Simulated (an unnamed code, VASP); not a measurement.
## Sb3P2: VASP beside the unnamed code

```xyz
5
Lattice="2.0192 1.1658 8.3940 -2.0192 1.1658 8.3940 0.0000 -2.3315 8.3940" Properties=species:S:1:pos:R:3 pbc="T T T"
Sb    0.0000    0.0000    0.0000
Sb    0.0000    0.0000    5.1830
Sb    0.0000    0.0000   19.9991
P     0.0000    0.0000    9.9930
P     0.0000    0.0000   15.1891
```

Alike in both runs: functional PBE; k mesh 6 × 6 × 6; occupations gaussian, width 0.1 eV; no spin polarisation.

The unnamed code relaxed the structure, and its values are those at the end. VASP's run is a single point on that final structure, the one shown.

|  | VASP | unnamed code |
| --- | --- | --- |
| version | VASP 6.6.1 | unnamed code |
| potentials or method | VASP PAW PBE potentials, release 64 (Sb, P) | scalar-relativistic, plane waves, PAW |
| plane-wave cutoff (eV) | 520 | 420 |
| valence electrons in the cell | 25 | 55 |

VASP gave:

* gap on the k mesh at the Fermi level (eV): none
* pressure (GPa): -0.1
* rms of the force components (eV/Å): 0.005

Task: Estimate the unnamed code's values.

Result: gap on the k mesh at the Fermi level (eV): none; pressure (GPa): 0.0; rms of the force components (eV/Å): 0.002.

A gap of «none» marks a metal or a gap that the smearing closes. With one functional, cell and mesh, what is left measures potentials, basis and numerics. VASP's potentials hold 25 valence electrons a cell and the unnamed code's 55, so a difference there can come from the potentials and not from the codes.

Spin-orbit coupling is off throughout.

Cost of the runs:

- unnamed code: 129 s of wall time on 1 thread of an Arm Neoverse N1, started by `dft run input.yaml --threads 1 --pin off --max-ram 2560MiB --backend cpu --events-out ev --progress --plain --runs-dir out`.

Each time is that of a single run on a shared host, so it is rough. The unnamed code's time covers its whole relaxation, of 9 steps. The unnamed code was a development build. These times show the scale of the cost.
